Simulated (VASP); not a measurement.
# BaTiO3 (Pm-3m) in VASP: notebook

The runs below take BaTiO3 through single point, with PBE.

Everything below comes from runs of VASP 6.6.1. Logs are shortened: lines on timing, memory, paths and dates and some standing lists are left out, and cuts for length are marked.

## Step 1: The cell of the first run

The structure is cubic, space group Pm-3m (No. 221). Conventional cell: a = 4.019 Å, b = 4.019 Å, c = 4.019 Å, α = 90.00°, β = 90.00°, γ = 90.00°. Within 3.7 Å of Ba (site symmetry m-3m) lie 12 O at 2.84 Å and 8 Ti at 3.48 Å. Within 2.7 Å of Ti (site symmetry m-3m) lie 6 O at 2.01 Å. Within 2.7 Å of O (site symmetry 4/mmm) lie 2 Ti at 2.01 Å.

## Step 2: Single point, PBE

File INCAR:

```
PREC     = Accurate       # precision mode
ENCUT    = 1340           # plane-wave cutoff, eV
EDIFF    = 1E-6           # SCF threshold, eV
ISMEAR   = 0              # smearing method
SIGMA    = 0.02           # smearing width, eV
LREAL    = False          # projectors in reciprocal space
LASPH    = True           # aspherical terms in the spheres
NELM     = 120            # most SCF steps
ALGO     = Normal         # electronic algorithm
ISIF     = 2              # what is computed and relaxed
LWAVE    = False          # write WAVECAR
LCHARG   = False          # write CHGCAR
GGA      = PE             # functional
NBANDS   = 28             # bands
GGA_COMPAT= False
```

File KPOINTS:

```
Automatic mesh
0
Gamma
  8 8 8
```

File POSCAR:

```
BaTiO3
1.0
    4.0192481786      0.0000000000      0.0000000000
    0.0000000000      4.0192481786      0.0000000000
    0.0000000000      0.0000000000      4.0192481786
Ba Ti O
1 1 3
Direct
    0.5000000000      0.5000000000      0.5000000000
    0.0000000000      0.0000000000      0.0000000000
    0.5000000000      0.0000000000      0.0000000000
    0.0000000000      0.5000000000      0.0000000000
    0.0000000000      0.0000000000      0.5000000000
```

Potentials or basis: VASP PAW PBE potentials, release 64 (Ba_sv, Ti_sv, O_h).

Started as:

```
> cat potpaw_PBE.64/Ba_sv/POTCAR potpaw_PBE.64/Ti_sv/POTCAR potpaw_PBE.64/O_h/POTCAR > POTCAR
> mpirun -np 1 vasp_std > vasp.out
```

OUTCAR:

```text
PREC = Accurate
   ENCUT = 1340
   EDIFF = 1E-6
   ISMEAR = 0
   LREAL = False
   LASPH = True
   NELM = 120
   ISIF = 2
   GGA = PE

 ion  position               nearest neighbor table
   1  0.500  0.500  0.500-   3 2.84   4 2.84   5 2.84   3 2.84   4 2.84   3 2.84   5 2.84   3 2.84
                             4 2.84   5 2.84   4 2.84   5 2.84   2 3.48   2 3.48   2 3.48   2 3.48
   2  0.000  0.000  0.000-   3 2.01   4 2.01   5 2.01   5 2.01   4 2.01   3 2.01   1 3.48   1 3.48
                             1 3.48   1 3.48   1 3.48   1 3.48   1 3.48   1 3.48
   3  0.500  0.000  0.000-   2 2.01   2 2.01   1 2.84   1 2.84   1 2.84   1 2.84
   4  0.000  0.500  0.000-   2 2.01   2 2.01   1 2.84   1 2.84   1 2.84   1 2.84
   5  0.000  0.000  0.500-   2 2.01   2 2.01   1 2.84   1 2.84   1 2.84   1 2.84

  LATTYP: Found a simple cubic cell.
 ALAT       =     4.0192481786

  Lattice vectors:

 A1 = (   4.0192481786,   0.0000000000,   0.0000000000)
 A2 = (   0.0000000000,   4.0192481786,   0.0000000000)
 A3 = (   0.0000000000,   0.0000000000,   4.0192481786)

Analysis of symmetry for initial positions (statically):
=====================================================================
 Subroutine PRICEL returns:
 Original cell was already a primitive cell.

 Routine SETGRP: Setting up the symmetry group for a
 simple cubic supercell.

 Subroutine GETGRP returns: Found 48 space group operations
 (whereof 48 operations were pure point group operations)
 out of a pool of 48 trial point group operations.

The static configuration has the point symmetry O_h .

Analysis of symmetry for dynamics (positions and initial velocities):
=====================================================================
 Subroutine PRICEL returns:
 Original cell was already a primitive cell.

 Routine SETGRP: Setting up the symmetry group for a
 simple cubic supercell.

 Subroutine GETGRP returns: Found 48 space group operations
 (whereof 48 operations were pure point group operations)
 out of a pool of 48 trial point group operations.

The dynamic configuration has the point symmetry O_h .

 Subroutine INISYM returns: Found 48 space group operations
 (whereof 48 operations are pure point group operations),
 and found     1 'primitive' translations

----------------------------------------------------------------------------------------

                                     Primitive cell

  volume of cell :      64.9284

  direct lattice vectors                    reciprocal lattice vectors
     4.019248179  0.000000000  0.000000000     0.248802750  0.000000000  0.000000000
     0.000000000  4.019248179  0.000000000     0.000000000  0.248802750  0.000000000
     0.000000000  0.000000000  4.019248179     0.000000000  0.000000000  0.248802750

  length of vectors
     4.019248179  4.019248179  4.019248179     0.248802750  0.248802750  0.248802750

  position of ions in fractional coordinates (direct lattice)
     0.500000000  0.500000000  0.500000000
     0.000000000  0.000000000  0.000000000
     0.500000000  0.000000000  0.000000000
     0.000000000  0.500000000  0.000000000
     0.000000000  0.000000000  0.500000000

  ion indices of the primitive-cell ions
   primitive index   ion index
                 1           1
                 2           2
                 3           3
                 4           4
                 5           5

----------------------------------------------------------------------------------------

 KPOINTS: Automatic mesh

Automatic generation of k-mesh.
 Grid dimensions read from file:
 generate k-points for:    8    8    8

 Generating k-lattice:

  Cartesian coordinates                     Fractional coordinates (reciprocal lattice)
     0.031100344  0.000000000  0.000000000     0.125000000  0.000000000  0.000000000
     0.000000000  0.031100344  0.000000000     0.000000000  0.125000000  0.000000000
     0.000000000  0.000000000  0.031100344     0.000000000  0.000000000  0.125000000

  Length of vectors
     0.031100344  0.031100344  0.031100344

  Shift w.r.t. Gamma in fractional coordinates (k-lattice)
     0.000000000  0.000000000  0.000000000

 Subroutine IBZKPT returns following result:
 ===========================================

 Found     35 irreducible k-points:

 Following reciprocal coordinates:
            Coordinates               Weight
  0.000000  0.000000  0.000000      1.000000
  0.125000  0.000000  0.000000      6.000000
  0.250000  0.000000  0.000000      6.000000
  0.375000  0.000000  0.000000      6.000000
  0.500000  0.000000  0.000000      3.000000
  0.125000  0.125000  0.000000     12.000000
[... 16 lines left out ...]
  0.375000  0.375000  0.125000     24.000000
  0.500000  0.375000  0.125000     24.000000
 [... further k-points ...]
   k-points           NKPTS =     35   k-points in BZ     NKDIM =     35   number of bands    NBANDS=     28
   number of dos      NEDOS =    301   number of ions     NIONS =      5
   total plane-waves  NPLWV = 110592
   dimension x,y,z NGX =    48 NGY =   48 NGZ =   48
   dimension x,y,z NGXF=    96 NGYF=   96 NGZF=   96
   ions per type =               1   1   3
   NGX,Y,Z   is equivalent  to a cutoff of  19.85, 19.85, 19.85 a.u.
   NGXF,Y,Z  is equivalent  to a cutoff of  39.71, 39.71, 39.71 a.u.
 SYSTEM =  unknown system
   PREC   = accura    normal or accurate (medium, high low for compatibility)
   ISTART =      0    job   : 0-new  1-cont  2-samecut
   ICHARG =      2    charge: 1-file 2-atom 10-const
   ISPIN  =      1    spin polarized calculation?
   LNONCOLLINEAR =      F non collinear calculations
   LSORBIT =      F    spin-orbit coupling
   LASPH  =      T    aspherical Exc in radial PAW
   ENCUT  = 1340.0 eV  98.49 Ry    9.92 a.u.  12.00 12.00 12.00*2*pi/ulx,y,z
   NELM   =    120;   NELMIN=  2; NELMDL= -5     # of ELM steps
   EDIFF  = 0.1E-05   stopping-criterion for ELM
   LREAL  =      F    real-space projection
   EDIFFG = 0.1E-04   stopping-criterion for IOM
   NSW    =      0    number of steps for IOM
   IBRION =     -1    ionic relax: 0-MD 1-quasi-New 2-CG
   NFREE  =      0    steps in history (QN), initial steepest desc. (CG)
   ISIF   =      2    stress and relaxation
   ISYM   =      2    0-nonsym 1-usesym 2-fastsym
   POTIM  = 0.5000    time-step for ionic-motion
   TEBEG  =    0.0;   TEEND  =   0.0 temperature during run
   PSTRESS=    0.0 pullay stress
   NELECT =      40.0000    total number of electrons
   NUPDOWN=      -1.0000    fix difference up-down
   EMIN   =  10.00;   EMAX   =-10.00  energy-range for DOS
   EFERMI =   0.00;   METHOD = LEGACY
   ISMEAR =     0;   SIGMA  =   0.02  broadening in eV -4-tet -1-fermi 0-gaus
   EFERMI_NEDOS =   21; number of points for ismear=-14 and -15
   IALGO  =     38    algorithm
   IMIX   =      4    mixing-type and parameters
     AMIX     =   0.40;   BMIX     =  1.00
     AMIX_MAG =   1.60;   BMIX_MAG =  1.00
  volume/ion in A,a.u.               =      12.99        87.63
  Fermi-wavevector in a.u.,A,eV,Ry     =   1.392996  2.632382 26.401276  1.940439
  Thomas-Fermi vector in A             =   2.516685
   LORBIT       =      0    0 simple, 1 ext, 2 COOP (PROOUT), +10 PAW based schemes
   GGA     = PE    functional components
   LHFCALC =     F    Hartree Fock is set to
   AEXX    =    0.0000 exact exchange contribution
   IVDW    =     0    specifies the selected vdW correction
   LEPSILON=     F    determine dielectric tensor
   LRPA    =     F    only Hartree local field effects (RPA)
 non-spin polarized calculation
 Gauss-broadening in eV      SIGMA  =   0.02
  energy-cutoff  :     1340.00
  volume of cell :       64.93
 maximum number of plane-waves:      7264
 NGX is ok and might be reduce to    48

 number of electron      39.9999999 magnetization

 Free energy of the ion-electron system (eV)
  ---------------------------------------------------
  ext. energy  EPLUGINS =         0.00000000
  ---------------------------------------------------
  free energy    TOTEN  =       -40.00866224 eV

  energy without entropy =      -40.00866224  energy(sigma->0) =      -40.00866224

 E-fermi :   4.3360     XC(G=0): -11.1977

 val. band max:        4.0886344476   @ k =   0.5000   0.5000   0.5000
 cond. band min:       5.8127743539   @ k =   0.0000   0.0000   0.0000
 fundamental gap:      1.7241399063
 Fermi energy:         4.3359666934

 k-point     1 :       0.0000    0.0000    0.0000
  band No.  band energies     occupation
      1     -52.5995      2.00000
      2     -28.8034      2.00000
      3     -28.8034      2.00000
      4     -28.8034      2.00000
      5     -20.7490      2.00000
      6     -12.7712      2.00000
[... 20 lines left out ...]
     27       9.1298      0.00000
     28      11.3440      0.00000

 k-point     2 :       0.1250    0.0000    0.0000
  band No.  band energies     occupation
      1     -52.5994      2.00000
      2     -28.8106      2.00000
      3     -28.8031      2.00000
      4     -28.8031      2.00000
      5     -20.7330      2.00000
      6     -12.7767      2.00000
[... 20 lines left out ...]
     27       9.4331      0.00000
     28      11.7164      0.00000

 k-point     3 :       0.2500    0.0000    0.0000
  band No.  band energies     occupation
      1     -52.5990      2.00000
      2     -28.8279      2.00000
      3     -28.8025      2.00000
      4     -28.8025      2.00000
      5     -20.6939      2.00000
      6     -12.8335      2.00000
[... 20 lines left out ...]
     27      10.2309      0.00000
     28      12.4030      0.00000

 k-point     4 :       0.3750    0.0000    0.0000
  band No.  band energies     occupation
      1     -52.5987      2.00000
      2     -28.8451      2.00000
      3     -28.8018      2.00000
      4     -28.8018      2.00000
      5     -20.6541      2.00000
      6     -12.9302      2.00000
[... 20 lines left out ...]
     27      11.1704      0.00000
     28      12.2876      0.00000

 k-point     5 :       0.5000    0.0000    0.0000
  band No.  band energies     occupation
      1     -52.5986      2.00000
      2     -28.8522      2.00000
      3     -28.8015      2.00000
      4     -28.8015      2.00000
      5     -20.6374      2.00000
      6     -12.9766      2.00000
[... 20 lines left out ...]
     27      11.6226      0.00000
     28      12.2390      0.00000

 k-point     6 :       0.1250    0.1250    0.0000
  band No.  band energies     occupation
      1     -52.5992      2.00000
      2     -28.8105      2.00000
      3     -28.8101      2.00000
      4     -28.8029      2.00000
      5     -20.7178      2.00000
      6     -12.7691      2.00000
[... 463 lines left out ...]
      5     -20.6049      2.00000
      6     -12.6475      2.00000
[... 20 lines left out ...]
     27      12.1186      0.00000
     28      12.5686      0.00000

 k-point    22 :       0.5000    0.2500    0.1250
  band No.  band energies     occupation
      1     -52.5980      2.00000
      2     -28.8502      2.00000
      3     -28.8251      2.00000
      4     -28.8076      2.00000
      5     -20.5917      2.00000
      6     -12.6519      2.00000
[... 20 lines left out ...]
     27      12.3748      0.00000
     28      12.5272      0.00000

 k-point    23 :       0.3750    0.3750    0.1250
  band No.  band energies     occupation
      1     -52.5978      2.00000
      2     -28.8424      2.00000
      3     -28.8421      2.00000
      4     -28.8072      2.00000
      5     -20.5777      2.00000
      6     -12.4958      2.00000
[... 20 lines left out ...]
     27      12.2787      0.00000
     28      12.9038      0.00000

 k-point    24 :       0.5000    0.3750    0.1250
  band No.  band energies     occupation
      1     -52.5977      2.00000
      2     -28.8492      2.00000
      3     -28.8418      2.00000
      4     -28.8070      2.00000
      5     -20.5663      2.00000
      6     -12.4405      2.00000
[... 20 lines left out ...]
     27      12.2222      0.00000
     28      13.0169      0.00000

 [... further k-points ...]

------------------------ aborting loop because EDIFF is reached ----------------------------------------

  FORCE on cell =-STRESS in cart. coord.  units (eV):
  Direction    XX          YY          ZZ          XY          YZ          ZX
  --------------------------------------------------------------------------------------
  -------------------------------------------------------------------------------------
  Total        0.6296325      0.6296325      0.6296325      0.0000000      0.0000000      0.0000000
  in kB       15.5368606     15.5368606     15.5368606      0.0000000      0.0000000      0.0000000
  external PRESSURE =      15.5368606 kB  Pullay stress =       0.0000000 kB

 VOLUME and BASIS-vectors are now :
 -----------------------------------------------------------------------------
  energy-cutoff  :     1340.00
  volume of cell :       64.93
      direct lattice vectors                 reciprocal lattice vectors
     4.019248179  0.000000000  0.000000000     0.248802750  0.000000000  0.000000000
     0.000000000  4.019248179  0.000000000     0.000000000  0.248802750  0.000000000
     0.000000000  0.000000000  4.019248179     0.000000000  0.000000000  0.248802750

 POSITION                                       TOTAL-FORCE (eV/Angst)
 -----------------------------------------------------------------------------------
      2.00962      2.00962      2.00962         0.000000      0.000000      0.000000
      0.00000      0.00000      0.00000         0.000000      0.000000      0.000000
      2.00962      0.00000      0.00000         0.000000      0.000000      0.000000
      0.00000      2.00962      0.00000         0.000000      0.000000      0.000000
      0.00000      0.00000      2.00962         0.000000      0.000000      0.000000
 -----------------------------------------------------------------------------------
    total drift:                                0.000000      0.000000      0.000000

  FREE ENERGIE OF THE ION-ELECTRON SYSTEM (eV)
  ---------------------------------------------------
  free  energy   TOTEN  =       -40.0086622369 eV

  energy  without entropy=      -40.0086622369  energy(sigma->0) =      -40.00866224
```

Run time: 5.1 min. Hardware: 1 thread of Intel Xeon 6975P-C (Granite Rapids), shared host; peak memory 0.49 GiB.

What came out:

```yaml
Free_energy: -40.0087 eV
Pressure: 1.6 GPa
Band_gap_on_the_k_mesh: 1.72 eV (least direct gap 1.88 eV)
```

Caveat: spin-orbit coupling is left out, which moves the levels of the heavy elements. As with any semilocal functional, this PBE gap is likely too small.

## Step 3: Single point, PBE (12.21 Å³/atom)

This run uses another cell than the first one, of 12.21 Å³/atom.

File INCAR:

```
SYSTEM = BaTiO3
PREC     = Accurate       ! precision mode
ENCUT    = 1340           ! plane-wave cutoff, eV
EDIFF    = 1E-6           ! SCF threshold, eV
ISMEAR   = 0              ! smearing method
SIGMA    = 0.02           ! smearing width, eV
LREAL    = .False.        ! projectors in reciprocal space
LASPH    = .True.         ! aspherical terms in the spheres
NELM     = 120            ! most SCF steps
ALGO     = Normal         ! electronic algorithm
ISIF     = 2              ! what is computed and relaxed
LWAVE    = .False.        ! write WAVECAR
LCHARG   = .False.        ! write CHGCAR
GGA      = PE             ! functional
NBANDS   = 28             ! bands
GGA_COMPAT= .False.
```

File KPOINTS:

```
Automatic mesh
0
Gamma
  8 8 8
  0 0 0
```

Edit POSCAR of step 2 so:

```diff
@@ -2,5 +2,5 @@
 1.0
-    4.0192481786      0.0000000000      0.0000000000
-    0.0000000000      4.0192481786      0.0000000000
-    0.0000000000      0.0000000000      4.0192481786
+    3.9371996789      0.0000000000      0.0000000000
+    0.0000000000      3.9371996789      0.0000000000
+    0.0000000000      0.0000000000      3.9371996789
 Ba Ti O
```

Potentials or basis: VASP PAW PBE potentials, release 64 (Ba_sv, Ti_sv, O_h).

Started as:

```
> cat potpaw_PBE.64/Ba_sv/POTCAR potpaw_PBE.64/Ti_sv/POTCAR potpaw_PBE.64/O_h/POTCAR > POTCAR
> mpirun -np 1 vasp_std > vasp.out
```

Run time: 4.1 min. Hardware: 1 thread of Intel Xeon Platinum 8375C at 2.90GHz (Ice Lake), shared host; peak memory 0.49 GiB.

The run converged. Its results:

- Free energy: -39.8268 eV
- Pressure: 13.6 GPa
- Band gap on the k mesh: 1.85 eV (least direct gap 1.94 eV)

Levels at points of the mesh, in eV from the valence-band top:
```tsv
k point	band 17	band 18	band 19	band 20	band 21	band 22	band 23	band 24
(0.00, 0.00, 0.00)	-1.17	-0.09	-0.09	-0.09	1.85	1.85	1.85	4.25
(0.50, 0.00, 0.00)	-1.89	-1.89	-0.71	-0.71	2.03	3.74	3.74	4.26
(0.50, 0.50, 0.00)	-1.69	-0.84	-0.84	-0.10	3.75	3.75	4.19	5.18
(0.50, 0.50, 0.50)	-2.37	0.00	0.00	0.00	4.48	4.48	4.48	6.96
```

Caveat: the cell stands under pressure; spin-orbit coupling is left out, which moves the levels of the heavy elements.
